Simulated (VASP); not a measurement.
Here is a VASP 6.6.1 calculation.

The input INCAR:

```
SYSTEM = In2O3
PREC     = Accurate       ! precision mode
ENCUT    = 600            ! plane-wave cutoff, eV
EDIFF    = 1E-6           ! SCF threshold, eV
ISMEAR   = 0              ! smearing method
SIGMA    = 0.1            ! smearing width, eV
LREAL    = Auto         
LASPH    = .True.         ! aspherical terms in the spheres
NELM     = 120            ! most SCF steps
ALGO     = Normal         ! electronic algorithm
ISIF     = 2              ! what is computed and relaxed
LWAVE    = .False.        ! write WAVECAR
LCHARG   = .False.        ! write CHGCAR
GGA      = PE             ! functional
NBANDS   = 202            ! bands
GGA_COMPAT= .False.      
KPAR     = 4
```

Contents of KPOINTS:

```
regular mesh
0
Gamma
  4 4 4
  0 0 0
```

File POSCAR:

```
In2O3
1.0
   -5.1414414269      5.1414414269      5.1414414269
    5.1414414269     -5.1414414269      5.1414414269
    5.1414414269      5.1414414269     -5.1414414269
In O
16 24
Direct
    0.2500000000      0.2161734512      0.9661734512
    0.7500000000      0.2838265488      0.5338265488
    0.9661734512      0.2500000000      0.2161734512
    0.5338265488      0.7500000000      0.2838265488
    0.2161734512      0.9661734512      0.2500000000
    0.2838265488      0.5338265488      0.7500000000
    0.7500000000      0.7838265488      0.0338265488
    0.2500000000      0.7161734512      0.4661734512
    0.0338265488      0.7500000000      0.7838265488
    0.4661734512      0.2500000000      0.7161734512
    0.7838265488      0.0338265488      0.7500000000
    0.7161734512      0.4661734512      0.2500000000
    0.5000000000      0.5000000000      0.5000000000
    0.5000000000      0.0000000000      0.0000000000
    0.0000000000      0.5000000000      0.0000000000
    0.0000000000      0.0000000000      0.5000000000
    0.5368784348      0.7721303182      0.5443271302
    0.7278031879      0.9925513045      0.9556728698
    0.9631215652      0.5074486955      0.2352518834
    0.7721968121      0.7278696818      0.2647481166
    0.5443271302      0.5368784348      0.7721303182
    0.9556728698      0.7278031879      0.9925513045
    0.2352518834      0.9631215652      0.5074486955
    0.2647481166      0.7721968121      0.7278696818
    0.7721303182      0.5443271302      0.5368784348
    0.9925513045      0.9556728698      0.7278031879
    0.5074486955      0.2352518834      0.9631215652
    0.7278696818      0.2647481166      0.7721968121
    0.4631215652      0.2278696818      0.4556728698
    0.2721968121      0.0074486955      0.0443271302
    0.0368784348      0.4925513045      0.7647481166
    0.2278031879      0.2721303182      0.7352518834
    0.4556728698      0.4631215652      0.2278696818
    0.0443271302      0.2721968121      0.0074486955
    0.7647481166      0.0368784348      0.4925513045
    0.7352518834      0.2278031879      0.2721303182
    0.2278696818      0.4556728698      0.4631215652
    0.0074486955      0.0443271302      0.2721968121
    0.4925513045      0.7647481166      0.0368784348
    0.2721303182      0.7352518834      0.2278031879
```

Potentials or basis: VASP PAW PBE potentials, release 64 (In_d, O).

Run with:

```sh
$ cat potpaw_PBE.64/In_d/POTCAR potpaw_PBE.64/O/POTCAR > POTCAR
$ mpirun -np 4 vasp_std > vasp.out
```

Task: Predict the largest force.

Result: 0.018 eV/Å.

Task: What does it give for the pressure?

Result: 0.5 GPa.

Task: Estimate the band gap on the k mesh.

Result: 0.94 eV.

Forces in eV/Å, atoms in the order of the input:
```
In  -0.018  0.000  0.000
In   0.018  0.000  0.000
In   0.000 -0.018  0.000
In   0.000  0.018  0.000
In   0.000  0.000 -0.018
In   0.000  0.000  0.018
In   0.018  0.000  0.000
In  -0.018  0.000  0.000
In   0.000  0.018  0.000
In   0.000 -0.018  0.000
In   0.000  0.000  0.018
In   0.000  0.000 -0.018
In   0.000  0.000  0.000
In   0.000  0.000  0.000
In   0.000  0.000  0.000
In   0.000  0.000  0.000
O    0.003 -0.002  0.000
O   -0.003  0.002  0.000
O    0.003  0.002  0.000
O   -0.003 -0.002  0.000
O    0.000  0.003 -0.002
O    0.000 -0.003  0.002
O    0.000  0.003  0.002
O    0.000 -0.003 -0.002
O   -0.002  0.000  0.003
O    0.002  0.000 -0.003
O    0.002  0.000  0.003
O   -0.002  0.000 -0.003
O   -0.003  0.002  0.000
O    0.003 -0.002  0.000
O   -0.003 -0.002  0.000
O    0.003  0.002  0.000
O    0.000 -0.003  0.002
O    0.000  0.003 -0.002
O    0.000 -0.003 -0.002
O    0.000  0.003  0.002
O    0.002  0.000 -0.003
O   -0.002  0.000  0.003
O   -0.002  0.000 -0.003
O    0.002  0.000  0.003
```

Caveat: spin-orbit coupling is left out, which moves the levels of the heavy elements.

**The experiment to reproduce.**

“Macro- and microscopic properties of strontium doped indium oxide”, 2014, arxiv:1407.6471 quotes, for a bulk crystal of In2O3: band gap 2.7 ± 0.1 eV (direct).

A measured gap of In2O3 is 2.7 eV (direct; quoted in “Macro- and microscopic properties of strontium doped indium oxide”, 2014, arxiv:1407.6471); the calculated 0.94 eV misses it by -1.76 eV. So large a miss can be the level of theory's own, or it may mean another phase, state or a wrong row. Spin-orbit coupling on In is left out. The value is that of PBE, without temperature or zero-point motion. Semilocal functionals fall short of measured gaps as a rule.

Timing: the PBE single point behind this (40 atoms in its input) needed 11 min on 4 MPI ranks of AMD EPYC 7R13 (Zen 3). The host was shared with other jobs.
